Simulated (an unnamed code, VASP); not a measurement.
# One calculation of Sr3CuH2, two programs

```
Sr Cu H
1.0
     6.97138    0.00000    0.00000
    -3.48569    6.03740    0.00000
     0.00000    0.00000    3.41270
Sr Cu H
3 1 2
Direct
  0.50000 0.00000 0.50000
  0.50000 0.50000 0.50000
  0.00000 0.50000 0.50000
  0.00000 0.00000 0.00000
  0.33333 0.66667 0.00000
  0.66667 0.33333 0.00000
```

Change from the starting cell: species swapped into the GdB2Rh3 type (P6/mmm, No. 191).

Alike in both runs: functional PBE; k mesh 6 × 6 × 12; occupations gaussian, width 0.1 eV; no spin polarisation.

The unnamed code relaxed the structure, and its values are those at the end. VASP's run is a single point on that final structure, the one shown.

|  | VASP | unnamed code |
| --- | --- | --- |
| version | VASP 6.6.1 | unnamed code |
| potentials or method | VASP PAW PBE potentials, release 64 (Sr_sv, Cu, H) | scalar-relativistic, plane waves, PAW |
| plane-wave cutoff (eV) | 520 | 420 |
| valence electrons in the cell | 43 | 51 |

|  | VASP | unnamed code | unnamed code less VASP |
| --- | --- | --- | --- |
| gap on the k mesh at the Fermi level (eV) | none | none | - |
| pressure (GPa) | 0.1 | 0.0 | -0.09 |

A gap of «none» marks a metal or a gap that the smearing closes. The functional is the same, so the differences come from potentials, cutoffs and numerics. VASP's potentials hold 43 valence electrons a cell and the unnamed code's 51, so a difference there can come from the potentials and not from the codes.

How long it took:

- unnamed code: 64 s of wall time on 1 thread of an Arm Neoverse V2, started by `dft run input.yaml --threads 1 --pin off --max-ram 2560MiB --backend cpu --events-out ev --progress --plain --runs-dir out`.

Each time is that of a single run on a shared host, so it is rough. The unnamed code's time covers its whole relaxation, of 5 steps. The unnamed code was a development build.
